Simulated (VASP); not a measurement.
**Sb2TeO4: single point with PBE**

Sb2TeO4:

```
CELL_PARAMETERS angstrom
3.46475 -4.83199 0.00000
3.46475 4.83199 0.00000
0.00000 0.00000 3.66104
ATOMIC_POSITIONS crystal
Sb 0.00000 0.50000 0.50000
Sb 0.50000 0.00000 0.50000
Te 0.00000 0.00000 0.00000
O 0.20415 0.20415 0.50000
O 0.79585 0.79585 0.50000
O 0.75569 0.24431 0.00000
O 0.24431 0.75569 0.00000
```

The cell was generated, and may not be a known phase.

```
Program                : VASP 6.6.1
Task                   : single point
Functional             : PBE
Potentials or basis    : VASP PAW PBE potentials, release 64 (Sb, Te, O)
Cutoff                 : 600 eV
k mesh                 : 2 × 2 × 3
Occupations            : gaussian, width 0.15 eV
Spin                   : no spin polarisation
Dipole correction      : no
Further INCAR settings : ALGO = Normal; EDIFF = 1e-06; NBANDS = 29
```

- Pressure: -0.8 GPa
- Largest force: 0.071 eV/Å
- Band gap on the k mesh: zero (bands 20 and 21 overlap by 1.56 eV)

Forces in eV/Å, atoms in the order of the input:
```
Sb   0.000  0.000  0.000
Sb   0.000  0.000  0.000
Te   0.000  0.000  0.000
O   -0.009  0.000  0.000
O    0.009  0.000  0.000
O    0.000 -0.071  0.000
O    0.000  0.071  0.000
```

Stress tensor (GPa, compression positive):
```
-0.75  0.00  0.00
 0.00 -1.22  0.00
 0.00  0.00 -0.40
```

Levels at points of the mesh, in eV from the Fermi level:
```
           k point  band 18  band 19  band 20  band 21  band 22  band 23
(0.00, 0.00, 0.00)    -3.00    -2.12    -1.56    -1.06     1.38     2.15
(0.50, 0.00, 0.00)    -2.80    -2.61    -0.88     0.64     1.16     2.32
(0.50, 0.50, 0.00)    -2.53    -2.04    -1.44    -0.26     0.82     1.77
```

Run time: 26 s on 1 thread of Intel Xeon 8481C, with other jobs on the host, peak memory 0.26 GiB.

Caveat: the k points lie up to 0.57 Å⁻¹ apart, too coarse for converged energies and pressures of a metal; spin-orbit coupling is left out, which moves the levels of the heavy elements.
